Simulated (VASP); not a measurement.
Here is a VASP 6.6.1 calculation.

INCAR

```
PREC = Accurate
ENCUT = 600
EDIFF = 1E-6
ISMEAR = 0
SIGMA = 0.1
LREAL = False
LASPH = True
NELM = 80
ALGO = Normal
ISIF = 3
LWAVE = False
LCHARG = False
GGA = PE
IVDW = 12
IBRION = 2
NSW = 90
EDIFFG = -0.0325
```

File KPOINTS:

```
regular mesh
0
Gamma
  6 6 6
```

Contents of POSCAR:

```
ZnGe2P6
1.0
    3.6185961110      2.0891974388      3.2690969478
   -3.6185961110      2.0891974388      3.2690969478
    0.0000000000     -4.1783948776      3.2690969478
Ge P Zn
2 6 1
Direct
    0.2616851978      0.2616851978      0.2616851978
    0.7383148022      0.7383148022      0.7383148022
    0.7826299118      0.2595334790      0.7826299118
    0.7826299118      0.7826299118      0.2595334790
    0.2595334790      0.7826299118      0.7826299118
    0.2173700882      0.7404665210      0.2173700882
    0.7404665210      0.2173700882      0.2173700882
    0.2173700882      0.2173700882      0.7404665210
    0.5000000000      0.5000000000      0.5000000000
```

Potentials or basis: VASP PAW PBE potentials, release 64 (Ge_d, P, Zn).

Run with:

```sh
$ cat potpaw_PBE.64/Ge_d/POTCAR potpaw_PBE.64/P/POTCAR potpaw_PBE.64/Zn/POTCAR > POTCAR
$ mpirun -np 1 vasp_std > vasp.out
```

(1) What does it give for the relaxed volume?

(2) What does it give for the band gap on the k mesh?

(3) What does it give for the space group after relaxing (to 0.1 Å)?

(4) Predict the dispersion energy per atom.

Results:

(1) 17.82 Å³/atom.

(2) zero (bands 35 and 36 overlap by 0.18 eV).

(3) R-3m (No. 166).

(4) -0.384 eV.

The PBE+D3(BJ) cell relaxation behind this (9 atoms in its input) needed 48 min of wall time on one MPI rank of Intel Xeon Platinum 8375C (Ice Lake). The host was shared with other jobs.
